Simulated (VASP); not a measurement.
Here is a VASP 6.6.1 calculation.

The input INCAR:

```
  PREC = Accurate
  ENCUT = 520
  EDIFF = 1E-6
  ISMEAR = 0
  SIGMA = 0.02
  LREAL = F
  LASPH = T
  NELM = 80
  ALGO = Normal
  ISIF = 2
  LWAVE = F
  LCHARG = T
  GGA = PE
  LELF = T
  LVHAR = T
  NBANDS = 46
```

KPOINTS

```
Automatic mesh
0
Gamma
  12 12 2
```

Contents of POSCAR:

```
Be2ZnSe3
1.0
    3.7791018718     -0.0000000289      0.0000000000
   -1.8895509109      3.2727982389      0.0000000000
    0.0000000000      0.0000000000     18.7915901000
Be Zn Se
4 2 6
Direct
    0.3333333333      0.6666666667      0.9959680000
    0.3333333333      0.6666666667      0.3379140000
    0.6666666667      0.3333333333      0.4959680000
    0.6666666667      0.3333333333      0.8379140000
    0.3333333333      0.6666666667      0.6688420000
    0.6666666667      0.3333333333      0.1688420000
    0.3333333333      0.6666666667      0.1149010000
    0.3333333333      0.6666666667      0.4576940000
    0.3333333333      0.6666666667      0.7996820000
    0.6666666667      0.3333333333      0.2996820000
    0.6666666667      0.3333333333      0.6149010000
    0.6666666667      0.3333333333      0.9576940000
```

Potentials or basis: VASP PAW PBE potentials, release 64 (Be, Zn, Se).

Launch:

```console
$ cat potpaw_PBE.64/Be/POTCAR potpaw_PBE.64/Zn/POTCAR potpaw_PBE.64/Se/POTCAR > POTCAR
$ mpirun -np 1 vasp_std > vasp.out
```

(1) What does it give for the band gap on the k mesh?

(2) Estimate the largest force.

(3) Predict the pressure.

Answers

(1) 2.39 eV (least direct gap 2.49 eV).

(2) 0.013 eV/Å.

(3) 0.2 GPa.

The PBE single point behind this (12 atoms in its input) took 5.3 min of wall time on one MPI rank of Intel Xeon Platinum 8488C (Sapphire Rapids). The host was shared, so the time is rough.
